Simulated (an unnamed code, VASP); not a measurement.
# Two plane-wave programs on Hf3Ta2F

```
CELL_PARAMETERS angstrom
3.10770 1.79423 3.39217
-3.10770 1.79423 3.39217
0.00000 -3.58846 3.39217
ATOMIC_POSITIONS crystal
Hf 0.00000 0.50000 0.00000
Hf 0.50000 0.00000 0.00000
Hf 0.00000 0.00000 0.50000
Ta 0.61966 0.61966 0.61966
Ta 0.38034 0.38034 0.38034
F 0.00000 0.00000 0.00000
```

Change from the starting cell: species swapped into the Tb2FeCo3 type (R-3m, No. 166).

Alike in both runs: functional PBE; k mesh 6 × 6 × 6; occupations gaussian, width 0.1 eV; no spin polarisation.

The unnamed code relaxed the structure, and its values are those at the end. VASP's run is a single point on that final structure, the one shown.

|  | VASP | unnamed code |
| --- | --- | --- |
| version | VASP 6.6.1 | unnamed code |
| potentials or method | VASP PAW PBE potentials, release 64 (Hf_pv, Ta_pv, F) | scalar-relativistic, plane waves, PAW |
| plane-wave cutoff (eV) | 520 | 420 |
| valence electrons in the cell | 59 | 111 |

The unnamed code gave:

- gap on the k mesh at the Fermi level (eV): none
- pressure (GPa): 0.0
- rms of the force components (eV/Å): 0.000

Estimate VASP's values.

gap on the k mesh at the Fermi level (eV): none; pressure (GPa): -0.6; rms of the force components (eV/Å): 0.026.

A gap of «none» marks a metal or a gap that the smearing closes. With one functional, cell and mesh, what is left measures potentials, basis and numerics. VASP's potentials hold 59 valence electrons a cell and the unnamed code's 111, so a difference there can come from the potentials and not from the codes.

Spin-orbit coupling is off throughout.

Time and hardware:

|  | unnamed code | VASP |
| --- | --- | --- |
| wall time | 216 s | not given |
| run on | 1 thread | 1 core |
| processor | Arm Neoverse V1 | Intel Xeon Platinum 8259CL (Skylake/Cascade Lake) |
| launch command | `dft run input.yaml --threads 1 --pin off --max-ram 2560MiB --backend cpu --events-out ev --progress --plain --runs-dir out` | `mpirun -np 1 vasp_std > vasp.out` |

Each time is that of a single run on a shared host, so it is rough. The unnamed code's time covers its whole relaxation, of 11 steps. The unnamed code was a development build. These times show the scale of the cost.
